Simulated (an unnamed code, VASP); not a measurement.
## Y2C: VASP beside the unnamed code

```xyz
3
Lattice="1.8244 1.0533 6.0277 -1.8244 1.0533 6.0277 0.0000 -2.1067 6.0277" Properties=species:S:1:pos:R:3 pbc="T T T"
Y     0.0000    0.0000    4.6641
Y     0.0000    0.0000   13.4188
C     0.0000    0.0000    0.0000
```

Change from the starting cell: volume scaled by 1.02, crystal datasets.

Alike in both runs: task electric field gradients; functional PBEsol; k mesh 11 × 11 × 11; occupations fermi-dirac, width 0.05 eV; no spin polarisation.

```csv
,VASP,unnamed code
version,VASP 6.6.1,unnamed code
potentials or method,"VASP PAW PBE potentials, release 64 (Y_sv, C), cutoff 520 eV","all-electron PAW with datasets made for the crystal, scalar-relativistic"
```

The unnamed code gave:

```
pressure (GPa)                                                : -4.3
traceless stress, the component that is largest in VASP (GPa) : 1.29
rms of the force components (eV/Å)                            : 0.321
size of Vzz on the site where it differs most (V/Å²)          : 13.4
```

Task: Which values does VASP return?

Result: Pressure (GPa): -4.4; traceless stress, the component that is largest in VASP (GPa): 1.29; rms of the force components (eV/Å): 0.321; size of Vzz on the site where it differs most (V/Å²): 12.7.

VASP's potentials were made for PBE, not for PBEsol. Atom by atom the forces differ by 0.001 eV/Å (rms over components). The unnamed code ran all-electron here, and VASP with PAW potentials.

Run times:

- unnamed code: 29 s of wall time on 1 thread of an Arm Neoverse V2, started by `dft run input.yaml --threads 1 --pin off --max-ram 4096MiB --backend cpu --events-out ev --progress --plain --runs-dir out`.

Each time is that of a single run on a host shared with other jobs, which can slow it. A time includes anything else that the run computed. The unnamed code was a development build.
